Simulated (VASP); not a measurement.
# LiF (Fm-3m) in VASP: relaxation of cell and atoms with PBE+D3(BJ)

Aim: the relaxation of cell and atoms of LiF with PBE+D3(BJ).

Everything below comes from runs of VASP 6.6.1. Logs are shortened: lines on timing, memory, paths and dates and some standing lists are left out, and cuts for length are marked.

## 1. The cell of the first run

The structure is cubic, space group Fm-3m (No. 225). The conventional cell has a = 4.083 Å, b = 4.083 Å, c = 4.083 Å, α = 90.00°, β = 90.00°, γ = 90.00°. Within 2.7 Å of Li (site symmetry m-3m) lie 6 F at 2.04 Å. F (site symmetry m-3m) has 6 Li at 2.04 Å within 2.7 Å.

## 2. Relaxation of cell and atoms, PBE+D3(BJ)

Input file INCAR:

```
SYSTEM = LiF
ALGO = Normal
EDIFF = 1E-7
EDIFFG = -0.02
ENCUT = 750
GGA = PE
GGA_COMPAT = .FALSE.
IBRION = 2
ISIF = 3
ISMEAR = 0
IVDW = 12
LASPH = .TRUE.
LCHARG = .FALSE.
LREAL = .FALSE.
LWAVE = .FALSE.
NELM = 120
NELMIN = 4
NSW = 70
PREC = Accurate
SIGMA = 0.02
```

Input file KPOINTS:

```
k-points
0
G
  10 10 10
  0 0 0
```

Input file POSCAR:

```
LiF
1.0
    0.0000000000      2.0417134800      2.0417134800
    2.0417134800      0.0000000000      2.0417134800
    2.0417134800      2.0417134800      0.0000000000
Li F
1 1
Direct
    0.0000000000      0.0000000000      0.0000000000
    0.5000000000      0.5000000000      0.5000000000
```

Potentials or basis: VASP PAW PBE potentials, release 64 (Li_sv, F).

Command:

```bash
> cat potpaw_PBE.64/Li_sv/POTCAR potpaw_PBE.64/F/POTCAR > POTCAR
> mpirun -np 1 vasp_std > vasp.out
```

OUTCAR:

```text
SYSTEM = LiF
   EDIFF = 1E-7
   EDIFFG = -0.02
   ENCUT = 750
   GGA = PE
   IBRION = 2
   ISIF = 3
   ISMEAR = 0
   IVDW = 12
   LASPH = .TRUE.
   LREAL = .FALSE.
   NELM = 120
   NELMIN = 4
   NSW = 70
   PREC = Accurate
 IVDW          = 12

 ion  position               nearest neighbor table
   1  0.000  0.000  0.000-   2 2.04   2 2.04   2 2.04   2 2.04   2 2.04   2 2.04
   2  0.500  0.500  0.500-   1 2.04   1 2.04   1 2.04   1 2.04   1 2.04   1 2.04

  LATTYP: Found a face centered cubic cell.
 ALAT       =     4.0834269600

  Lattice vectors:

 A1 = (   0.0000000000,   2.0417134800,   2.0417134800)
 A2 = (   2.0417134800,   0.0000000000,   2.0417134800)
 A3 = (   2.0417134800,   2.0417134800,   0.0000000000)

Analysis of symmetry for initial positions (statically):
=====================================================================
 Subroutine PRICEL returns:
 Original cell was already a primitive cell.

 Routine SETGRP: Setting up the symmetry group for a
 face centered cubic supercell.

 Subroutine GETGRP returns: Found 48 space group operations
 (whereof 48 operations were pure point group operations)
 out of a pool of 48 trial point group operations.

The static configuration has the point symmetry O_h .

Analysis of symmetry for dynamics (positions and initial velocities):
=====================================================================
 Subroutine PRICEL returns:
 Original cell was already a primitive cell.

 Routine SETGRP: Setting up the symmetry group for a
 face centered cubic supercell.

 Subroutine GETGRP returns: Found 48 space group operations
 (whereof 48 operations were pure point group operations)
 out of a pool of 48 trial point group operations.

The dynamic configuration has the point symmetry O_h .

 Subroutine INISYM returns: Found 48 space group operations
 (whereof 48 operations are pure point group operations),
 and found     1 'primitive' translations

----------------------------------------------------------------------------------------

                                     Primitive cell

  volume of cell :      17.0221

  direct lattice vectors                    reciprocal lattice vectors
     0.000000000  2.041713480  2.041713480    -0.244892344  0.244892344  0.244892344
     2.041713480  0.000000000  2.041713480     0.244892344 -0.244892344  0.244892344
     2.041713480  2.041713480  0.000000000     0.244892344  0.244892344 -0.244892344

  length of vectors
     2.887418894  2.887418894  2.887418894     0.424165982  0.424165982  0.424165982

  position of ions in fractional coordinates (direct lattice)
     0.000000000  0.000000000  0.000000000
     0.500000000  0.500000000  0.500000000

  ion indices of the primitive-cell ions
   primitive index   ion index
                 1           1
                 2           2

----------------------------------------------------------------------------------------

 KPOINTS: k-points

Automatic generation of k-mesh.
 Grid dimensions read from file:
 generate k-points for:   10   10   10

 Generating k-lattice:

  Cartesian coordinates                     Fractional coordinates (reciprocal lattice)
    -0.024489234  0.024489234  0.024489234     0.100000000  0.000000000  0.000000000
     0.024489234 -0.024489234  0.024489234     0.000000000  0.100000000  0.000000000
     0.024489234  0.024489234 -0.024489234     0.000000000  0.000000000  0.100000000

  Length of vectors
     0.042416598  0.042416598  0.042416598

  Shift w.r.t. Gamma in fractional coordinates (k-lattice)
     0.000000000  0.000000000  0.000000000

 Subroutine IBZKPT returns following result:
 ===========================================

 Found     47 irreducible k-points:

 Following reciprocal coordinates:
            Coordinates               Weight
  0.000000  0.000000  0.000000      1.000000
  0.100000  0.000000  0.000000      8.000000
  0.200000  0.000000  0.000000      8.000000
  0.300000  0.000000  0.000000      8.000000
  0.400000  0.000000  0.000000      8.000000
  0.500000  0.000000  0.000000      4.000000
[... 16 lines left out ...]
  0.300000  0.300000  0.000000      6.000000
  0.400000  0.300000  0.000000     24.000000
 [... further k-points ...]
   k-points           NKPTS =     47   k-points in BZ     NKDIM =     47   number of bands    NBANDS=      9
   number of dos      NEDOS =    301   number of ions     NIONS =      2
   total plane-waves  NPLWV =  21952
   dimension x,y,z NGX =    28 NGY =   28 NGZ =   28
   dimension x,y,z NGXF=    56 NGYF=   56 NGZF=   56
   ions per type =               1   1
   NGX,Y,Z   is equivalent  to a cutoff of  16.12, 16.12, 16.12 a.u.
   NGXF,Y,Z  is equivalent  to a cutoff of  32.24, 32.24, 32.24 a.u.
 SYSTEM =  LiF
   PREC   = accura    normal or accurate (medium, high low for compatibility)
   ISTART =      0    job   : 0-new  1-cont  2-samecut
   ICHARG =      2    charge: 1-file 2-atom 10-const
   ISPIN  =      1    spin polarized calculation?
   LNONCOLLINEAR =      F non collinear calculations
   LSORBIT =      F    spin-orbit coupling
   LASPH  =      T    aspherical Exc in radial PAW
   ENCUT  =  750.0 eV  55.12 Ry    7.42 a.u.   6.45  6.45  6.45*2*pi/ulx,y,z
   NELM   =    120;   NELMIN=  4; NELMDL= -5     # of ELM steps
   EDIFF  = 0.1E-06   stopping-criterion for ELM
   LREAL  =      F    real-space projection
   EDIFFG = -.2E-01   stopping-criterion for IOM
   NSW    =     70    number of steps for IOM
   IBRION =      2    ionic relax: 0-MD 1-quasi-New 2-CG
   NFREE  =      1    steps in history (QN), initial steepest desc. (CG)
   ISIF   =      3    stress and relaxation
   ISYM   =      2    0-nonsym 1-usesym 2-fastsym
   POTIM  = 0.5000    time-step for ionic-motion
   TEBEG  =    0.0;   TEEND  =   0.0 temperature during run
   PSTRESS=    0.0 pullay stress
   NELECT =      10.0000    total number of electrons
   NUPDOWN=      -1.0000    fix difference up-down
   EMIN   =  10.00;   EMAX   =-10.00  energy-range for DOS
   EFERMI =   0.00;   METHOD = LEGACY
   ISMEAR =     0;   SIGMA  =   0.02  broadening in eV -4-tet -1-fermi 0-gaus
   EFERMI_NEDOS =   21; number of points for ismear=-14 and -15
   IALGO  =     38    algorithm
   IMIX   =      4    mixing-type and parameters
     AMIX     =   0.40;   BMIX     =  1.00
     AMIX_MAG =   1.60;   BMIX_MAG =  1.00
  volume/ion in A,a.u.               =       8.51        57.44
  Fermi-wavevector in a.u.,A,eV,Ry     =   1.371103  2.591009 25.577906  1.879923
  Thomas-Fermi vector in A             =   2.496830
   LORBIT       =      0    0 simple, 1 ext, 2 COOP (PROOUT), +10 PAW based schemes
   GGA     = PE    functional components
   LHFCALC =     F    Hartree Fock is set to
   AEXX    =    0.0000 exact exchange contribution
   IVDW    =    12    specifies the selected vdW correction
   LEPSILON=     F    determine dielectric tensor
   LRPA    =     F    only Hartree local field effects (RPA)
 conjugate gradient relaxation of ions
 non-spin polarized calculation
 Gauss-broadening in eV      SIGMA  =   0.02
  energy-cutoff  :      750.00
  volume of cell :       17.02
 maximum number of plane-waves:       821
 NGX is ok and might be reduce to    28

--------------------------------------- Ionic step        1  -------------------------------------------

 number of electron      10.0000000 magnetization

 number of electron       9.9999998 magnetization

 Free energy of the ion-electron system (eV)
  ---------------------------------------------------
  ext. energy  EPLUGINS =         0.00000000
  ---------------------------------------------------
  free energy    TOTEN  =        -9.64443234 eV

  energy without entropy =       -9.64443234  energy(sigma->0) =       -9.64443234

------------------------ aborting loop because EDIFF is reached ----------------------------------------

 Edisp (eV)   -0.34202

 E8    (eV) :    -0.1254

  FORCE on cell =-STRESS in cart. coord.  units (eV):
  Direction    XX          YY          ZZ          XY          YZ          ZX
  --------------------------------------------------------------------------------------
  -------------------------------------------------------------------------------------
  Total      -0.50344    -0.50344    -0.50344     0.00000    -0.00000     0.00000
  in kB     -47.38540   -47.38540   -47.38540     0.00000    -0.00000     0.00000
  external pressure =      -47.39 kB  Pullay stress =        0.00 kB
[... 21 lines left out ...]
  energy  without entropy=       -9.9864552702  energy(sigma->0) =       -9.98645527

--------------------------------------- Ionic step        2  -------------------------------------------

 number of electron      10.0000002 magnetization

 E-fermi :  -0.9377     XC(G=0):  -9.9633

 val. band max:       -1.0560782443   @ k =   0.0000   0.0000   0.0000
 cond. band min:       7.9817148461   @ k =   0.0000   0.0000   0.0000
 fundamental gap:      9.0377930904
 Fermi energy:        -0.9377039983

 k-point     1 :       0.0000    0.0000    0.0000
  band No.  band energies     occupation
      1     -41.9689      2.00000
      2     -21.0162      2.00000
      3      -1.0561      2.00000
      4      -1.0561      2.00000
      5      -1.0561      2.00000
      6       7.9817      0.00000
      7      22.8599      0.00000
      8      22.8599      0.00000
      9      22.8599      0.00000
[... 313 lines left out ...]
  energy  without entropy=      -10.0002464556  energy(sigma->0) =      -10.00024646

--------------------------------------- Ionic step        3  -------------------------------------------

 number of electron      10.0000004 magnetization

 Free energy of the ion-electron system (eV)
  ---------------------------------------------------
  ext. energy  EPLUGINS =         0.00000000
  ---------------------------------------------------
  free energy    TOTEN  =        -9.63809878 eV

  energy without entropy =       -9.63809878  energy(sigma->0) =       -9.63809878

 E-fermi :  -0.7221     XC(G=0): -10.1082

 val. band max:       -0.8747291360   @ k =   0.0000   0.0000   0.0000
 cond. band min:       8.4289169546   @ k =   0.0000   0.0000   0.0000
 fundamental gap:      9.3036460906
 Fermi energy:        -0.7221362105

 k-point     1 :       0.0000    0.0000    0.0000
  band No.  band energies     occupation
      1     -41.7227      2.00000
      2     -20.9174      2.00000
      3      -0.8747      2.00000
      4      -0.8747      2.00000
      5      -0.8747      2.00000
      6       8.4289      0.00000
      7      23.4351      0.00000
      8      23.4351      0.00000
      9      23.4352      0.00000
[... 309 lines left out ...]
  FREE ENERGIE OF THE ION-ELECTRON SYSTEM (eV)
  ---------------------------------------------------
  free  energy   TOTEN  =       -10.0042826755 eV

  energy  without entropy=      -10.0042826755  energy(sigma->0) =      -10.00428268

 reached required accuracy - stopping structural energy minimisation
```

It used 28 s of CPU time on 1 thread of Intel Xeon 8481C, with other jobs on the host.

Results:

* Free energy: -10.0043 eV
* Relaxed volume: 7.97 Å³/atom
* Relaxed cell: a = 2.824 Å, b = 2.824 Å, c = 2.824 Å, α = 60.00°, β = 60.00°, γ = 60.00°
* Space group after relaxing (to 0.1 Å): Fm-3m (No. 225)
* Energy gained by relaxing: 8.9 meV/atom
* Ionic steps: 3
* Pressure after relaxing: -0.2 GPa
* Band gap on the k mesh: 9.30 eV
* Dispersion energy per atom: -0.183 eV

Step by step:
| step | energy change (eV) | largest force (eV/Å) | pressure (GPa) | volume (Å³) |
| --- | --- | --- | --- | --- |
| 1 | 0.0000 | 0.0000 | -4.74 | 17.02 |
| 2 | -0.0138 | 0.0000 | -2.39 | 16.41 |
| 3 | -0.0178 | 0.0000 | -0.23 | 15.93 |

Final structure:
```yaml
crystal:
  lattice:
    - [0.00000, 1.99710, 1.99710]
    - [1.99710, 0.00000, 1.99710]
    - [1.99710, 1.99710, 0.00000]
  atoms:
    - { symbol: Li, position: [0.00000, 0.00000, 0.00000] }
    - { symbol: F, position: [0.50000, 0.50000, 0.50000] }
```

Levels at points of the mesh, in eV from the valence-band top:
```tsv
k point	band 3	band 4	band 5	band 6	band 7	band 8
(0.00, 0.00, 0.00)	0.00	0.00	0.00	9.30	24.31	24.31
(0.50, 0.00, 0.00)	-2.60	-0.24	-0.24	10.91	17.03	19.11
(0.50, 0.50, 0.00)	-3.11	-1.03	-1.03	15.05	16.60	17.74
```

A k mesh can miss the band edges.
